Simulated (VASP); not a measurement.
# In (I4/mmm) in VASP: a series of runs, part 2 of 2

VASP 6.6.1. Earlier steps stand in the parts before.

## 4. Electric field gradients, LDA (zz strain of -2 %)

Input file INCAR:

```
SYSTEM = In
  PREC = Accurate
  ENCUT = 400
  EDIFF = 1E-8
  ISMEAR = -1
  SIGMA = 0.05
  LREAL = .False.
  LASPH = .True.
  NELM = 120
  ALGO = Normal
  ISIF = 2
  LWAVE = .False.
  LCHARG = .False.
  GGA = CA
  LEFG = .True.
  NBANDS = 12
  GGA_COMPAT = .False.
```

Input file KPOINTS:

```
regular mesh
0
Gamma
  14 14 14
  0 0 0
```

Input file POSCAR:

```
In
1.0
   -1.6261500000      1.6261500000      2.4244710000
    1.6261500000     -1.6261500000      2.4244710000
    1.6261500000      1.6261500000     -2.4244710000
In
1
Direct
    0.0000000000      0.0000000000      0.0000000000
```

Potentials or basis: VASP PAW LDA potentials, release 64 (In_d).

The run is started by

```bash
cat potpaw_LDA.64/In_d/POTCAR > POTCAR
mpirun -np 1 vasp_std > vasp.out
```

OUTCAR:

```text
SYSTEM = In
   PREC = Accurate
   ENCUT = 400
   EDIFF = 1E-8
   ISMEAR = -1
   LREAL = .False.
   LASPH = .True.
   NELM = 120
   ISIF = 2
   GGA = CA

 ion  position               nearest neighbor table
   1  0.000  0.000  0.000-

  LATTYP: Found a body centered tetragonal cell.
 ALAT       =     3.2523000000
 C/A-ratio  =     1.4909270363

  Lattice vectors:

 A1 = (  -1.6261500000,   1.6261500000,   2.4244710000)
 A2 = (   1.6261500000,  -1.6261500000,   2.4244710000)
 A3 = (   1.6261500000,   1.6261500000,  -2.4244710000)

Analysis of symmetry for initial positions (statically):
[... 563 lines left out ...]
    total drift:                                0.000000      0.000000     -0.000000

  FREE ENERGIE OF THE ION-ELECTRON SYSTEM (eV)
  ---------------------------------------------------
  free  energy   TOTEN  =        -3.2142124922 eV

  energy  without entropy=       -3.2104813619  energy(sigma->0) =       -3.21234693

 Electric field gradients (V/A^2)
---------------------------------------------------------------------
 ion       V_xx      V_yy      V_zz      V_xy      V_xz      V_yz
---------------------------------------------------------------------
   1      -6.752    -6.752    13.503     0.003     0.002     0.002
---------------------------------------------------------------------

 Electric field gradients after diagonalization (V/A^2)
 (convention: |V_zz| > |V_xx| > |V_yy|)
----------------------------------------------------------------------
 ion       V_xx      V_yy      V_zz     asymmetry (V_yy - V_xx)/ V_zz
----------------------------------------------------------------------
   1      -6.755    -6.749    13.503       0.000
----------------------------------------------------------------------

           NMR quadrupolar parameters

 Cq : quadrupolar parameter    Cq=e*Q*V_zz/h
 eta: asymmetry parameters     (V_yy - V_xx)/ V_zz
 Q  : nuclear electric quadrupole moment in mb (millibarn)
----------------------------------------------------------------------
 ion       Cq(MHz)       eta       Q (mb)
----------------------------------------------------------------------
   1       0.033       0.000       1.000
----------------------------------------------------------------------
```

Run time: 28 s. Hardware: 1 thread of Intel Xeon 8481C, shared host; peak memory 0.16 GiB.

What came out:

```yaml
Free_energy: -3.2142 eV
Pressure: -1.9 GPa
Band_gap_on_the_k_mesh: zero (an odd number of electrons rules out a gap without spin polarisation)
Largest_electric_field_gradient_by_atom: In +13.5 V/Å²
```

Electric field gradients, principal values (V/Å²):
```tsv
atom	least	middle	greatest (by size)
1 In	-6.749	-6.755	13.503
```

Caveat: the cell differs from its parent crystal (zz strain of -2 %); without QUAD_EFG the Cq values of the log hold for a quadrupole moment of 1 mb, not for the nuclei; spin-orbit coupling is left out, which moves the levels of the heavy elements.

## 5. Electric field gradients, LDA (zz strain of -1 %)

Input file INCAR:

```
SYSTEM = In
PREC = Accurate
ENCUT = 400
EDIFF = 1E-8
ISMEAR = -1
SIGMA = 0.05
LREAL = .False.
LASPH = .True.
NELM = 120
ALGO = Normal
ISIF = 2
LWAVE = .False.
LCHARG = .False.
GGA = CA
LEFG = .True.
NBANDS = 12
GGA_COMPAT = .False.
```

Input file KPOINTS:

```
Automatic mesh
0
Gamma
  14 14 14
  0 0 0
```

Input file POSCAR:

```
In
1.0
   -1.6261500000      1.6261500000      2.4492105000
    1.6261500000     -1.6261500000      2.4492105000
    1.6261500000      1.6261500000     -2.4492105000
In
1
Direct
    0.0000000000      0.0000000000      0.0000000000
```

Potentials or basis: VASP PAW LDA potentials, release 64 (In_d).

The run is started by

```bash
cat potpaw_LDA.64/In_d/POTCAR > POTCAR
mpirun -np 1 vasp_std > vasp.out
```

OUTCAR:

```text
SYSTEM = In
   PREC = Accurate
   ENCUT = 400
   EDIFF = 1E-8
   ISMEAR = -1
   LREAL = .False.
   LASPH = .True.
   NELM = 120
   ISIF = 2
   GGA = CA

 ion  position               nearest neighbor table
   1  0.000  0.000  0.000-

  LATTYP: Found a body centered tetragonal cell.
 ALAT       =     3.2523000000
 C/A-ratio  =     1.5061405774

  Lattice vectors:

 A1 = (  -1.6261500000,   1.6261500000,   2.4492105000)
 A2 = (   1.6261500000,  -1.6261500000,   2.4492105000)
 A3 = (   1.6261500000,   1.6261500000,  -2.4492105000)

Analysis of symmetry for initial positions (statically):
[... 563 lines left out ...]
    total drift:                                0.000000      0.000000      0.000000

  FREE ENERGIE OF THE ION-ELECTRON SYSTEM (eV)
  ---------------------------------------------------
  free  energy   TOTEN  =        -3.2116430873 eV

  energy  without entropy=       -3.2079837565  energy(sigma->0) =       -3.20981342

 Electric field gradients (V/A^2)
---------------------------------------------------------------------
 ion       V_xx      V_yy      V_zz      V_xy      V_xz      V_yz
---------------------------------------------------------------------
   1      -8.856    -8.856    17.713     0.003     0.002     0.002
---------------------------------------------------------------------

 Electric field gradients after diagonalization (V/A^2)
 (convention: |V_zz| > |V_xx| > |V_yy|)
----------------------------------------------------------------------
 ion       V_xx      V_yy      V_zz     asymmetry (V_yy - V_xx)/ V_zz
----------------------------------------------------------------------
   1      -8.859    -8.854    17.713       0.000
----------------------------------------------------------------------

           NMR quadrupolar parameters

 Cq : quadrupolar parameter    Cq=e*Q*V_zz/h
 eta: asymmetry parameters     (V_yy - V_xx)/ V_zz
 Q  : nuclear electric quadrupole moment in mb (millibarn)
----------------------------------------------------------------------
 ion       Cq(MHz)       eta       Q (mb)
----------------------------------------------------------------------
   1       0.043       0.000       1.000
----------------------------------------------------------------------
```

OSZICAR:

```text
N       E                     dE             d eps       ncg     rms          rms(c)
DAV:   1     0.712502212662E+02    0.71250E+02   -0.53172E+03  6004   0.115E+03
DAV:   2     0.177527359803E+00   -0.71073E+02   -0.69184E+02  6144   0.266E+02
DAV:   3    -0.317112770152E+01   -0.33487E+01   -0.33397E+01  7040   0.604E+01
DAV:   4    -0.324320856890E+01   -0.72081E-01   -0.72062E-01  7312   0.873E+00
DAV:   5    -0.324660542544E+01   -0.33969E-02   -0.33968E-02  8204   0.168E+00    0.244E+00
DAV:   6    -0.321871546530E+01    0.27890E-01   -0.40570E-02  7412   0.411E+00    0.119E+00
DAV:   7    -0.321230578086E+01    0.64097E-02   -0.11473E-02  8284   0.194E+00    0.254E-01
DAV:   8    -0.321164508611E+01    0.66069E-03   -0.75968E-04  7164   0.512E-01    0.194E-02
DAV:   9    -0.321164289183E+01    0.21943E-05   -0.12036E-05  8820   0.431E-02    0.163E-02
DAV:  10    -0.321164308611E+01   -0.19429E-06   -0.49703E-07  6708   0.793E-03    0.390E-04
DAV:  11    -0.321164308734E+01   -0.12305E-08   -0.19060E-08  6552   0.198E-03
   1 F= -.32116431E+01 E0= -.32098134E+01  d E =-.365933E-02
```

stdout:

```text
POSCAR found type information on POSCAR In
 POSCAR found :  1 types and       1 ions
 scaLAPACK will be used
 LDA part: xc-table for (Slater(with rela. corr.)+CA(PZ))
 , standard interpolation
 POSCAR, INCAR and KPOINTS ok, starting setup
 FFT: planning ... GRIDC
 FFT: planning ... GRID_SOFT
 FFT: planning ... GRID
 WAVECAR not read
 entering main loop
ion   1
```

It took 27 s on 1 thread of Intel Xeon 8481C, shared host; peak memory 0.16 GiB.

What came out:

```yaml
Free_energy: -3.2116 eV
Pressure: -2.3 GPa
Band_gap_on_the_k_mesh: zero (an odd number of electrons rules out a gap without spin polarisation)
Largest_electric_field_gradient_by_atom: In +17.7 V/Å²
```

Electric field gradients, principal values (V/Å²):
```csv
atom,least,middle,greatest (by size)
1 In,-8.854,-8.859,17.713
```

Caveat: the cell differs from its parent crystal (zz strain of -1 %); without QUAD_EFG the Cq values of the log hold for a quadrupole moment of 1 mb, not for the nuclei; spin-orbit coupling is left out, which moves the levels of the heavy elements.

## 6. Summary

```tsv
cell	gap on the mesh (eV)	pressure (GPa)
a = 3.360 Å, angles 122.1, 122.1, 86.4°, 1 atom	none	-2.3
a = 3.393 Å, angles 122.1, 122.1, 86.4°, 1 atom	none	-3.4
a = 3.342 Å, angles 121.8, 121.8, 87.0°, 1 atom	none	-1.9
```

Alike in all rows: task electric field gradients; level LDA; potentials or basis VASP PAW LDA potentials, release 64 (In_d); no spin polarisation; k mesh 14 × 14 × 14; cutoff (eV) 400; smearing fermi-dirac 0.05 eV.

Caveats: spin-orbit coupling is left out, which moves the levels of the heavy elements; the cell stands under tension (at least some runs).

Absolute energies hang on the potentials; compare differences alone.
